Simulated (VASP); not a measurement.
# GaSb3: relaxation of cell and atoms with PBE

Crystal: GaSb3.

```xyz
4
Lattice="4.7264 0.0000 0.0000 0.0000 4.7264 0.0000 0.0000 0.0000 4.7264" Properties=species:S:1:pos:R:3 pbc="T T T"
Ga    0.0000    0.0000    0.0000
Sb    0.0000    2.3632    2.3632
Sb    2.3632    0.0000    2.3632
Sb    2.3632    2.3632    0.0000
```

* Program: VASP 6.6.1
* Task: relaxation of cell and atoms
* Functional: PBE
* Potentials or basis: VASP PAW PBE potentials, release 64 (Ga_d, Sb)
* Cutoff: 500 eV
* k mesh: 4 × 4 × 4
* Occupations: gaussian, width 0.01 eV
* Spin: no spin polarisation
* Dipole correction: no
* Further INCAR settings: ALGO = Normal; EDIFF = 1e-07; IBRION = 2; EDIFFG = -0.02; NSW = 60; ISIF = 3

```
Pressure after relaxing : -0.1 GPa
Band gap on the k mesh  : zero (bands 14 and 15 overlap by 4.87 eV)
```

Final structure:
```
Ga Sb
1.0
     4.72638    0.00000    0.00000
     0.00000    4.72638    0.00000
     0.00000    0.00000    4.72638
Ga Sb
1 3
Cartesian
  0.0000 0.0000 0.0000
  0.0000 2.3632 2.3632
  2.3632 0.0000 2.3632
  2.3632 2.3632 0.0000
```

Levels at points of the mesh, in eV from the Fermi level:
```tsv
k point	band 11	band 12	band 13	band 14	band 15	band 16	band 17	band 18
(0.00, 0.00, 0.00)	-4.23	-4.21	0.85	0.85	0.85	1.81	1.81	1.81
(0.50, 0.00, 0.00)	-2.87	-1.93	-1.93	-0.95	-0.74	1.84	2.51	2.52
(0.50, 0.50, 0.00)	-1.34	-1.34	-1.24	-1.00	-0.95	-0.95	0.97	3.68
(0.50, 0.50, 0.50)	-4.88	-4.88	-4.88	3.92	3.92	4.20	4.20	4.20
```

Run time: 20 s on 1 thread of Intel(R) Xeon(R) Processor (Emerald Rapids), with other jobs on the host, peak memory 0.21 GiB.

Caveat: the relaxation stopped at its first step, so nothing moved; spin-orbit coupling is left out, which moves the levels of the heavy elements.
